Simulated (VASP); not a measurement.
# Ba (Cmmm) in VASP: notebook, part 2 of 2

VASP 6.6.1. Earlier steps stand in the parts before.

### Step 4. Single point, r2SCAN (59.94 Å³/atom)

This run uses another cell than the first one, of 59.94 Å³/atom.

Input file POSCAR:

```
Ba
1.0
    2.1188488469     -3.6709426365      0.0000000000
    2.1188488469      3.6709426365      0.0000000000
    0.0000000000      0.0000000000      3.8533685459
Ba
1
Direct
    0.0000000000      0.0000000000      0.0000000000
```

Input file INCAR.step1:

```
  PREC = Accurate
  ENCUT = 520
  ISMEAR = 0
  SIGMA = 0.1
  LREAL = F
  LASPH = T
  NELM = 100
  NBANDS = 11
  GGA = PE
  ALGO = Normal
  EDIFF = 1E-4
  LWAVE = T
  LCHARG = F
```

Input file INCAR.step2:

```
  PREC = Accurate
  ENCUT = 520
  EDIFF = 1E-7
  ISMEAR = 0
  SIGMA = 0.1
  LREAL = F
  LASPH = T
  NELM = 100
  ALGO = Normal
  ISIF = 2
  LWAVE = F
  LCHARG = T
  METAGGA = R2SCAN
  LMIXTAU = T
  LELF = T
  LVHAR = T
  NBANDS = 11
  ISTART = 1
```

Input file KPOINTS:

```
regular mesh
0
Gamma
  12 12 12
```

Potentials or basis: VASP PAW PBE potentials, release 64 (Ba_sv).

Command:

```
cat potpaw_PBE.64/Ba_sv/POTCAR > POTCAR
cp INCAR.step1 INCAR
mpirun -np 1 vasp_std > vasp.out
cp INCAR.step2 INCAR
mpirun -np 1 vasp_std > vasp.out
```

OUTCAR:

```text
PREC = Accurate
   ENCUT = 520
   EDIFF = 1E-7
   ISMEAR = 0
   LREAL = F
   LASPH = T
   NELM = 100
   ISIF = 2
   METAGGA = R2SCAN
   ISTART = 1

 ion  position               nearest neighbor table
   1  0.000  0.000  0.000-

  LATTYP: Found a base centered orthorhombic cell.
 ALAT       =     4.2376976938
 B/A-ratio  =     1.7325174667
 C/A-ratio  =     0.9093070871

  Lattice vectors:

 A1 = (   2.1188488469,  -3.6709426365,   0.0000000000)
 A2 = (   2.1188488469,   3.6709426365,   0.0000000000)
 A3 = (   0.0000000000,   0.0000000000,   3.8533685459)

Analysis of symmetry for initial positions (statically):
=====================================================================
 Subroutine PRICEL returns:
 Original cell was already a primitive cell.

 Routine SETGRP: Setting up the symmetry group for a
 base centered orthorhombic supercell.

 Subroutine GETGRP returns: Found  8 space group operations
 (whereof  8 operations were pure point group operations)
 out of a pool of  8 trial point group operations.

The static configuration has the point symmetry D_2h.

Analysis of symmetry for dynamics (positions and initial velocities):
=====================================================================
 Subroutine PRICEL returns:
 Original cell was already a primitive cell.

 Routine SETGRP: Setting up the symmetry group for a
 base centered orthorhombic supercell.

 Subroutine GETGRP returns: Found  8 space group operations
 (whereof  8 operations were pure point group operations)
 out of a pool of  8 trial point group operations.

The dynamic configuration has the point symmetry D_2h.

 Subroutine INISYM returns: Found  8 space group operations
 (whereof  8 operations are pure point group operations),
 and found     1 'primitive' translations

----------------------------------------------------------------------------------------

                                     Primitive cell
[... 114 lines left out ...]
   METAGGA = R2SCAN    functional components
   LHFCALC =     F    Hartree Fock is set to
   AEXX    =    0.0000 exact exchange contribution
   IVDW    =     0    specifies the selected vdW correction
   LEPSILON=     F    determine dielectric tensor
   LRPA    =     F    only Hartree local field effects (RPA)
 non-spin polarized calculation
 Gauss-broadening in eV      SIGMA  =   0.10
  energy-cutoff  :      520.00
  volume of cell :       59.94
 maximum number of plane-waves:      1629
   NGX = 15   NGY = 15   NGZ = 15

 number of electron       9.9999999 magnetization

 Free energy of the ion-electron system (eV)
  ---------------------------------------------------
  ext. energy  EPLUGINS =         0.00000000
  ---------------------------------------------------
  free energy    TOTEN  =       -26.28542250 eV

  energy without entropy =      -26.28048570  energy(sigma->0) =      -26.28295410

 E-fermi :   1.9755     XC(G=0):  -7.9754

 val. band max:        1.9754630649   @ k =   0.3333   0.2500   0.0833
 cond. band min:       1.9757444843   @ k =   0.4167   0.3333   0.0833
 fundamental gap:      0.0002814194
 Fermi energy:         1.9755436638

 k-point     1 :       0.0000    0.0000    0.0000
  band No.  band energies     occupation
      1     -28.2022      2.00000
      2     -12.6879      2.00000
      3     -12.6877      2.00000
      4     -12.5650      2.00000
      5      -0.8924      2.00000
      6       2.2280      0.00036
      7       3.8391      0.00000
      8       3.8423      0.00000
      9       7.3049      0.00000
     10       7.3054      0.00000
     11       8.3839      0.00000
[... 309 lines left out ...]
 k-point    24 :      -0.4167    0.1667    0.0000
  band No.  band energies     occupation
      1     -28.1560      2.00000
      2     -13.1298      2.00000
      3     -12.8592      2.00000
      4     -12.5097      2.00000
      5       0.9994      2.00000
      6       2.2942      0.00001
      7       2.9006      0.00000
      8       5.5195      0.00000
      9       6.0473      0.00000
     10       6.6124      0.00000
     11       8.6503      0.00000

 [... further k-points ...]

------------------------ aborting loop because EDIFF is reached ----------------------------------------

  FORCE on cell =-STRESS in cart. coord.  units (eV):
  Direction    XX          YY          ZZ          XY          YZ          ZX
  --------------------------------------------------------------------------------------
  -------------------------------------------------------------------------------------
  Total        0.1357686      0.1343163      0.1684468      0.0000000      0.0000000      0.0000000
  in kB        3.6287903      3.5899730      4.5022057      0.0000000      0.0000000      0.0000000
  external PRESSURE =       3.9069897 kB  Pullay stress =       0.0000000 kB

 VOLUME and BASIS-vectors are now :
 -----------------------------------------------------------------------------
  energy-cutoff  :      520.00
  volume of cell :       59.94
      direct lattice vectors                 reciprocal lattice vectors
     2.118848847 -3.670942636  0.000000000     0.235977191 -0.136204798  0.000000000
     2.118848847  3.670942636  0.000000000     0.235977191  0.136204798  0.000000000
     0.000000000  0.000000000  3.853368546     0.000000000  0.000000000  0.259513199

 POSITION                                       TOTAL-FORCE (eV/Angst)
 -----------------------------------------------------------------------------------
      0.00000      0.00000      0.00000         0.000000      0.000000      0.000000
 -----------------------------------------------------------------------------------
    total drift:                                0.000000     -0.000000     -0.000000

  FREE ENERGIE OF THE ION-ELECTRON SYSTEM (eV)
  ---------------------------------------------------
  free  energy   TOTEN  =       -26.2854225013 eV

  energy  without entropy=      -26.2804856957  energy(sigma->0) =      -26.28295410
```

OUTCAR.step1:

```text
PREC = Accurate
   ENCUT = 520
   ISMEAR = 0
   LREAL = F
   LASPH = T
[... 555 lines left out ...]

 POSITION                                       TOTAL-FORCE (eV/Angst)
 -----------------------------------------------------------------------------------
      0.00000      0.00000      0.00000         0.000000      0.000000      0.000000
 -----------------------------------------------------------------------------------
    total drift:                                0.000000     -0.000000     -0.000000

  FREE ENERGIE OF THE ION-ELECTRON SYSTEM (eV)
  ---------------------------------------------------
  free  energy   TOTEN  =        -1.7265005591 eV

  energy  without entropy=       -1.7211258359  energy(sigma->0) =       -1.72381320
```

OSZICAR.step1:

```text
N       E                     dE             d eps       ncg     rms          rms(c)
DAV:   1     0.544513607896E+02    0.54451E+02   -0.42791E+03  6622   0.753E+02
DAV:   2     0.907683776510E+00   -0.53544E+02   -0.52140E+02  7954   0.138E+02
DAV:   3    -0.165147223526E+01   -0.25592E+01   -0.25438E+01  8502   0.309E+01
DAV:   4    -0.172512006773E+01   -0.73648E-01   -0.73510E-01  8425   0.487E+00
DAV:   5    -0.172753560888E+01   -0.24155E-02   -0.24150E-02  9101   0.697E-01    0.186E+00
DAV:   6    -0.172589909622E+01    0.16365E-02   -0.69839E-03  8420   0.656E-01    0.109E+00
DAV:   7    -0.172617933132E+01   -0.28024E-03   -0.12986E-02  7974   0.999E-01    0.636E-02
DAV:   8    -0.172649542453E+01   -0.31609E-03   -0.50520E-04  8397   0.169E-01    0.330E-02
DAV:   9    -0.172650055910E+01   -0.51346E-05   -0.12868E-05  4310   0.272E-02
   1 F= -.17265006E+01 E0= -.17238132E+01  d E =-.537472E-02
```

Wall time 3.4 min (1 thread of Intel Xeon 6975P-C (Granite Rapids), shared host); peak memory 0.33 GiB.

What came out:

| Item | Value |
| --- | --- |
| Free energy | -26.2854 eV |
| Pressure | 0.4 GPa |
| Band gap on the k mesh | zero (bands 5 and 6 overlap by 0.64 eV) |

Stress tensor (GPa, compression positive):
```
0.36 0.00 0.00
0.00 0.36 0.00
0.00 0.00 0.45
```

Levels at points of the mesh, in eV from the Fermi level:
| k point | band 2 | band 3 | band 4 | band 5 | band 6 | band 7 | band 8 | band 9 |
| --- | --- | --- | --- | --- | --- | --- | --- | --- |
| (0.00, 0.00, 0.00) | -14.66 | -14.66 | -14.54 | -2.87 | 0.25 | 1.86 | 1.87 | 5.33 |
| (0.50, 0.00, 0.00) | -15.24 | -14.80 | -14.47 | -0.99 | 0.63 | 1.02 | 3.16 | 4.86 |
| (0.50, 0.50, 0.00) | -15.24 | -14.80 | -14.47 | -0.99 | 0.63 | 1.02 | 3.16 | 4.86 |
| (0.00, 0.00, 0.50) | -15.41 | -14.58 | -14.58 | -0.62 | 0.63 | 2.54 | 2.54 | 2.87 |
| (0.50, 0.00, 0.50) | -15.29 | -15.11 | -14.70 | -1.08 | 0.34 | 1.98 | 3.59 | 4.20 |
| (0.50, 0.50, 0.50) | -15.29 | -15.11 | -14.70 | -1.08 | 0.34 | 1.99 | 3.59 | 4.19 |

Caveat: the PAW data sets were made with another functional, which shifts forces and pressure a little; spin-orbit coupling is left out, which moves the levels of the heavy elements.

### Step 5. Single point, r2SCAN

Input file POSCAR:

```
Ba
1.0
    2.1404712469     -3.7084038222      0.0000000000
    2.1404712469      3.7084038222      0.0000000000
    0.0000000000      0.0000000000      3.8926913490
Ba
1
Direct
    0.0000000000      0.0000000000      0.0000000000
```

Input file INCAR.step1:

```
SYSTEM = Ba
PREC = Accurate
ENCUT = 520
ISMEAR = 0
SIGMA = 0.1
LREAL = .FALSE.
LASPH = .TRUE.
NELM = 80
NBANDS = 11
GGA = PE
ALGO = Normal
EDIFF = 1E-4
LWAVE = .TRUE.
LCHARG = .FALSE.
```

Input file INCAR.step2:

```
SYSTEM = Ba
PREC = Accurate
ENCUT = 520
EDIFF = 1E-6
ISMEAR = 0
SIGMA = 0.1
LREAL = .FALSE.
LASPH = .TRUE.
NELM = 80
ALGO = Normal
ISIF = 2
LWAVE = .FALSE.
LCHARG = .TRUE.
METAGGA = R2SCAN
LMIXTAU = .TRUE.
LELF = .TRUE.
LVHAR = .TRUE.
NBANDS = 11
ISTART = 1
```

Input file KPOINTS:

```
regular mesh
0
G
  12 12 12
  0 0 0
```

Command:

```
cat potpaw_PBE.64/Ba_sv/POTCAR > POTCAR
cp INCAR.step1 INCAR
mpirun -np 1 vasp_std > vasp.out
cp INCAR.step2 INCAR
mpirun -np 1 vasp_std > vasp.out
```

Run time: 3.6 min. Hardware: 1 thread of Intel Xeon 6975P-C (Granite Rapids), shared host; peak memory 0.34 GiB.

Results (log left out):

```yaml
Free_energy: -26.2883 eV
Pressure: 0.1 GPa
Band_gap_on_the_k_mesh: zero (bands 5 and 6 overlap by 0.57 eV)
```

Levels at points of the mesh, in eV from the Fermi level:
| k point | band 1 | band 2 | band 3 | band 4 | band 5 | band 6 | band 7 | band 8 | band 9 | band 10 |
| --- | --- | --- | --- | --- | --- | --- | --- | --- | --- | --- |
| (0.00, 0.00, 0.00) | -30.21 | -14.72 | -14.72 | -14.60 | -2.86 | 0.27 | 1.85 | 1.85 | 5.19 | 5.19 |
| (0.50, 0.00, 0.00) | -30.16 | -15.25 | -14.84 | -14.54 | -0.97 | 0.62 | 0.93 | 3.10 | 4.74 | 5.07 |
| (0.50, 0.50, 0.00) | -30.16 | -15.25 | -14.84 | -14.54 | -0.97 | 0.62 | 0.93 | 3.10 | 4.74 | 5.07 |
| (0.00, 0.00, 0.50) | -30.14 | -15.40 | -14.64 | -14.64 | -0.65 | 0.57 | 2.50 | 2.50 | 2.82 | 2.82 |
| (0.50, 0.00, 0.50) | -30.09 | -15.29 | -15.12 | -14.75 | -1.02 | 0.35 | 1.96 | 3.50 | 4.02 | 5.37 |
| (0.50, 0.50, 0.50) | -30.09 | -15.29 | -15.12 | -14.75 | -1.02 | 0.35 | 1.96 | 3.50 | 4.01 | 5.37 |

Caveat: the PAW data sets were made with another functional, which shifts forces and pressure a little; spin-orbit coupling is left out, which moves the levels of the heavy elements.

### Step 6. Summary

| cell | k mesh | gap on the mesh (eV) | pressure (GPa) |
| --- | --- | --- | --- |
| a = 4.282, b = 4.282, c = 3.893 Å, angles 90.0, 90.0, 120.0°, 1 atom | 12 × 12 × 8 | none | 0.1 |
| a = 4.194, b = 4.194, c = 3.813 Å, angles 90.0, 90.0, 120.0°, 1 atom | 12 × 12 × 12 | none | 0.7 |
| a = 4.239, b = 4.239, c = 3.853 Å, angles 90.0, 90.0, 120.0°, 1 atom | 12 × 12 × 12 | none | 0.4 |
| a = 4.282, b = 4.282, c = 3.893 Å, angles 90.0, 90.0, 120.0°, 1 atom | 12 × 12 × 12 | none | 0.1 |

Alike in all rows: task single point; level r2SCAN; potentials or basis VASP PAW PBE potentials, release 64 (Ba_sv); no spin polarisation; cutoff (eV) 520; smearing gaussian 0.1 eV.

Caveats: the PAW data sets were made with another functional, which shifts forces and pressure a little; spin-orbit coupling is left out, which moves the levels of the heavy elements.

Absolute energies hang on the potentials; compare differences alone.
